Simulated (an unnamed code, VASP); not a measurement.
**Two plane-wave programs on B6Pd**

File INCAR:

```
  ALGO = Normal
  EDIFF = 1E-7
  EDIFFG = -0.04
  ENCUT = 600
  GGA = PE
  IBRION = 2
  ISIF = 3
  ISMEAR = 0
  LASPH = T
  LCHARG = F
  LREAL = F
  LWAVE = F
  NELM = 60
  NSW = 90
  PREC = Accurate
  SIGMA = 0.1
```

The input KPOINTS:

```
k-points
0
Gamma
  6 6 6
```

File POSCAR:

```
B6Pd
1.0
    0.0000000000      2.9848407400      2.9848407400
    2.9848407400      0.0000000000      2.9848407400
    2.9848407400      2.9848407400      0.0000000000
B Pd
6 1
Direct
    0.2961715200      0.7038284800      0.7038284800
    0.7038284800      0.2961715200      0.2961715200
    0.7038284800      0.2961715200      0.7038284800
    0.2961715200      0.7038284800      0.2961715200
    0.7038284800      0.7038284800      0.2961715200
    0.2961715200      0.2961715200      0.7038284800
    0.0000000000      0.0000000000      0.0000000000
```

Input for the unnamed code:

```yaml
crystal:
  lattice:
    - [0.0, 2.98484074, 2.98484074]
    - [2.98484074, 0.0, 2.98484074]
    - [2.98484074, 2.98484074, 0.0]
  atoms:
    - { symbol: B, position: [0.29617152, 0.70382848, 0.70382848] }
    - { symbol: B, position: [0.70382848, 0.29617152, 0.29617152] }
    - { symbol: B, position: [0.70382848, 0.29617152, 0.70382848] }
    - { symbol: B, position: [0.29617152, 0.70382848, 0.29617152] }
    - { symbol: B, position: [0.70382848, 0.70382848, 0.29617152] }
    - { symbol: B, position: [0.29617152, 0.29617152, 0.70382848] }
    - { symbol: Pd, position: [0.0, 0.0, 0.0] }
basis:
  ecutwfc: 420
kpoints:
  mp_grid: { grid: [6, 6, 6] }
hamiltonian:
  xc: pbe
scf:
  occupations: { method: gaussian, width: 0.1 }
  lower_state_search: "off"
output:
  forces: true
  stress: true
  eigenvalues: true
relax:
  adjacent_minimum: "off"
  f_tol: 0.04
  max_steps: 70
  cell: { stress_tol: 0.4 }
```

Alike in both runs: task relaxation of cell and atoms; functional PBE; k mesh 6 × 6 × 6; occupations gaussian, width 0.1 eV; no spin polarisation.

```csv
,VASP,unnamed code
version,VASP 6.6.1,unnamed code
potentials or method,"VASP PAW PBE potentials, release 64 (B, Pd), cutoff 600 eV","scalar-relativistic, plane waves, PAW"
valence electrons in the cell,28,36
```

|  | VASP | unnamed code | unnamed code less VASP |
| --- | --- | --- | --- |
| gap on the k mesh at the Fermi level, each at its own relaxed structure (eV) | none | none | - |
| relaxed volume (Å³/atom) | 10.74 | 10.72 | -0.018 |
| relaxed cell length with the largest relative difference (Å) | 4.738 | 4.735 | -0.0027 |

A gap of «none» marks a metal or a gap that the smearing closes. VASP's potentials hold 28 valence electrons a cell and the unnamed code's 36, so a difference there can come from the potentials and not from the codes.

Noted on VASP's run: the volume moved by over 15 %.

Cost of the runs:

|  | unnamed code | VASP |
| --- | --- | --- |
| wall time | 47 s | not given |
| run on | 1 thread | 1 core |
| processor | Intel Xeon at 2.5 GHz (Skylake/Cascade Lake) | Intel Xeon Platinum 8488C (Sapphire Rapids) |
| launch command | `dft run input.yaml --threads 1 --pin off --max-ram 2560MiB --backend cpu --events-out ev --progress --plain --runs-dir out` | `mpirun -np 1 vasp_std > vasp.out` |

Each run was timed once on a host shared with other jobs, which can slow it. The unnamed code's time covers its whole relaxation, of 9 steps. The unnamed code was a development build.
